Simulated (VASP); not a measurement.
A run of VASP 6.6.1 is set up as follows.

File POSCAR:

```
MgI2
1.0
    4.1572130713      0.0000000000      0.0000000000
   -2.0786065356      3.6002521287      0.0000000000
    0.0000000000      0.0000000000      6.8733252316
Mg I
1 2
Direct
    0.0000000000      0.0000000000      0.0000000000
    0.3333333333      0.6666666667      0.2426220932
    0.6666666667      0.3333333333      0.7573779068
```

Contents of INCAR.step1:

```
  ALGO = Normal
  EDIFF = 1E-5
  ENCUT = 520
  GGA = PE
  ISIF = 2
  ISMEAR = 0
  KPAR = 2
  LASPH = True
  LCHARG = False
  LREAL = False
  LWAVE = True
  NBANDS = 15
  NELM = 100
  PREC = Accurate
  SIGMA = 0.01
```

The input INCAR.step2:

```
  ALGO = Normal
  EDIFF = 1E-6
  ENCUT = 520
  GGA = PE
  HFSCREEN = 0.2079
  ISIF = 2
  ISMEAR = 0
  ISTART = 1
  KPAR = 2
  LASPH = True
  LCHARG = False
  LHFCALC = True
  LREAL = False
  LWAVE = False
  NBANDS = 15
  NELM = 100
  PREC = Accurate
  PRECFOCK = Normal
  SIGMA = 0.01
```

Contents of KPOINTS:

```
k-points
0
Gamma
  6 6 4
```

Potentials or basis: VASP PAW PBE potentials, release 64 (Mg, I).

Launch:

```bash
$ cat potpaw_PBE.64/Mg/POTCAR potpaw_PBE.64/I/POTCAR > POTCAR
$ cp INCAR.step1 INCAR
$ mpirun -np 2 vasp_std > vasp.out
$ cp INCAR.step2 INCAR
$ mpirun -np 2 vasp_std > vasp.out
```

(1) What does it give for the pressure?

(2) Predict the largest force.

(3) What does it give for the band gap on the k mesh?

Answers

(1) 0.3 GPa.

(2) 0.128 eV/Å.

(3) 4.45 eV (least direct gap 4.67 eV).

Caveat: the PAW data sets were made with another functional, which shifts forces and pressure a little; spin-orbit coupling is left out, which moves the levels of the heavy elements; this functional lacks dispersion, which binds layers or chains, so the pressure and a relaxed spacing across them are unreliable.

Run time: the HSE06 single point behind this (3 atoms in its input) needed 17 min of wall time on 2 MPI ranks of AMD EPYC 9R45 (Zen 5). The host was shared with other jobs, which can slow a run.
